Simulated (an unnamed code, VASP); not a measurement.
**Two plane-wave programs on InSe2**

```
In Se
1.0
     3.66648    0.00000    0.00000
     0.00000    3.66648    0.00000
     0.00000    0.00000   10.23828
In Se
2 4
Cartesian
  0.0000 1.8332 7.2035
  1.8332 0.0000 3.0347
  0.0000 1.8332 3.7449
  1.8332 0.0000 6.4934
  0.0000 0.0000 0.0000
  1.8332 1.8332 0.0000
```

Alike in both runs: task single point; functional PBE; k mesh 12 × 12 × 6; occupations gaussian, width 0.15 eV; no spin polarisation.

|  | VASP | unnamed code |
| --- | --- | --- |
| version | VASP 6.6.1 | unnamed code |
| potentials or method | VASP PAW PBE potentials, release 64 (In_d, Se) | scalar-relativistic, plane waves, PAW |
| plane-wave cutoff (eV) | 500 | 420 |
| valence electrons in the cell | 50 | 90 |

|  | VASP | unnamed code | unnamed code less VASP |
| --- | --- | --- | --- |
| gap on the k mesh at the Fermi level (eV) | none | none | - |
| pressure (GPa) | 9.4 | 9.4 | -0.08 |
| traceless stress, the component that is largest in VASP (GPa) | -9.82 | -9.75 | +0.068 |
| rms of the force components (eV/Å) | 0.221 | 0.220 | -0.0010 |

Atom by atom the forces differ by 0.001 eV/Å (rms over components). A gap of «none» marks a metal or a gap that the smearing closes. VASP's potentials hold 50 valence electrons a cell and the unnamed code's 90, so a difference there can come from the potentials and not from the codes.

Time and hardware:

- unnamed code: 9 s of wall time on 4 threads of an Intel Xeon 6975P-C (Granite Rapids), started by `dft run input.yaml --threads 4 --pin off --max-ram 8192MiB --backend cpu --events-out ev --progress --plain --runs-dir out`.

Each time is that of a single run on a shared host, so it is rough. A run may also have computed things that aren't shown. The unnamed code was a development build.
